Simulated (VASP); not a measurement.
Here is a VASP 6.6.1 calculation.

File INCAR:

```
PREC = Accurate
ENCUT = 500
EDIFF = 1E-6
ISMEAR = -1
SIGMA = 0.025
LREAL = F
LASPH = T
NELM = 120
ALGO = Normal
ISIF = 2
LWAVE = F
LCHARG = F
GGA = PS
NBANDS = 18
GGA_COMPAT = F
```

KPOINTS

```
Automatic mesh
0
Gamma
  7 7 7
```

Contents of POSCAR:

```
BiTe
1.0
    0.0000000000      3.3190633125      3.3190633125
    3.3190633125      0.0000000000      3.3190633125
    3.3190633125      3.3190633125      0.0000000000
Bi Te
1 1
Direct
    0.0000000000      0.0000000000      0.0000000000
    0.5000000000      0.5000000000      0.5000000000
```

Potentials or basis: VASP PAW PBE potentials, release 64 (Bi_d, Te).

The run is started by

```console
$ cat potpaw_PBE.64/Bi_d/POTCAR potpaw_PBE.64/Te/POTCAR > POTCAR
$ mpirun -np 1 vasp_std > vasp.out
```

(1) Estimate the pressure.

(2) Predict the band gap on the k mesh.

## Answers

(1) -4.5 GPa.

(2) zero (an odd number of electrons rules out a gap without spin polarisation).

Caveat: the cell stands under tension; the PAW data sets were made with another functional, which shifts forces and pressure a little; spin-orbit coupling is left out, which moves the levels of the heavy elements; an odd number of electrons without spin polarisation forces a metal; a magnetic or distorted state may lie lower.

The PBEsol single point behind this (2 atoms in its input) needed 23 s (wall time) on one MPI rank of Intel Xeon 8481C. The host was shared with other jobs, which can slow a run.
